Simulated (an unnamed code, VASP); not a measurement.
One calculation of TiC, two programs

```
Ti C
1.0
     0.00000    1.96346    2.16646
     2.36946    0.00000    2.16646
     2.36946    1.96346    0.00000
Ti C
1 1
Direct
  0.00000 0.00000 0.00000
  0.50000 0.50000 0.50000
```

Change from the starting cell: strain +0.0937 x Voigt [1, -1, 0, 0, 0, 0], atoms carried along.

Alike in both runs: task single point; functional PBE; k mesh 24 × 24 × 24; occupations gaussian, width 0.15 eV; no spin polarisation.

|  | VASP | unnamed code |
| --- | --- | --- |
| version | VASP 6.6.1 | unnamed code |
| potentials or method | VASP PAW PBE potentials, release 64 (Ti_sv, C) | scalar-relativistic, plane waves, PAW |
| plane-wave cutoff (eV) | 520 | 420 |
| valence electrons in the cell | 16 | 16 |

|  | VASP | unnamed code | unnamed code less VASP |
| --- | --- | --- | --- |
| gap on the k mesh at the Fermi level (eV) | none | none | - |
| pressure (GPa) | 15.2 | 15.1 | -0.12 |
| traceless stress, the component that is largest in VASP (GPa) | 49.35 | 49.22 | -0.134 |

A gap of «none» marks a metal or a gap that the smearing closes. The functional is the same, so the differences come from potentials, cutoffs and numerics.

Time and hardware:

|  | VASP | unnamed code |
| --- | --- | --- |
| wall time | not given | 14 s |
| run on | 1 core | 1 thread |
| processor | Intel Xeon 8259CL | Intel Xeon 6975P-C (Granite Rapids) |
| launch command | `mpirun -np 1 vasp_std > vasp.out` | `dft run input.yaml --threads 1 --pin off --max-ram 2560MiB --backend cpu --events-out ev --progress --plain --runs-dir out` |

Each run was timed once on a host shared with other jobs, which can slow it. A time includes anything else that the run computed. The unnamed code was a development build.
